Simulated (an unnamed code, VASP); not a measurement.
## BeSiSb2: VASP beside the unnamed code

```
Be Sb Si
1.0
     4.12185    0.00000    0.00000
     0.00000    4.12185    0.00000
     0.00000    0.00000    5.77921
Be Sb Si
1 2 1
Cartesian
  0.0000 0.0000 0.0000
  0.0000 2.0609 1.3073
  2.0609 0.0000 4.4719
  2.0609 2.0609 2.8896
```

Alike in both runs: task single point; functional HSE06; k mesh 4 × 4 × 2; occupations fermi-dirac, width 0.02 eV; no spin polarisation.

|  | VASP | unnamed code |
| --- | --- | --- |
| version | VASP 6.6.1 | unnamed code |
| potentials or method | VASP PAW PBE potentials, release 64 (Be, Sb, Si) | plane waves, PAW |
| plane-wave cutoff (eV) | 520 | 420 |
| valence electrons in the cell | 16 | 36 |

The unnamed code gave:

| Property | Result |
| --- | --- |
| pressure (GPa) | -0.5 |
| rms of the force components (eV/Å) | 0.013 |

Task: Which values does VASP return?

Result: Pressure (GPa): -1.0; rms of the force components (eV/Å): 0.023.

The functional is the same, so the differences come from potentials, cutoffs and numerics. VASP's potentials hold 16 valence electrons a cell and the unnamed code's 36, so a difference there can come from the potentials and not from the codes. The unnamed code's warnings: stress exchange threshold loose, stress scf threshold loose.

The k mesh is coarse, so the values compare programs but aren't converged. Neither program's run includes spin-orbit coupling.

How long it took:

- unnamed code: 27 s of wall time on 4 threads of an Arm Neoverse N1, started by `dft run input.yaml --threads 4 --pin off --max-ram 3686MiB --backend cpu --events-out ev --progress --plain --runs-dir out`.

Each run was timed once on a host shared with other jobs, which can slow it. A run may also have computed things that aren't shown. The unnamed code was a development build.
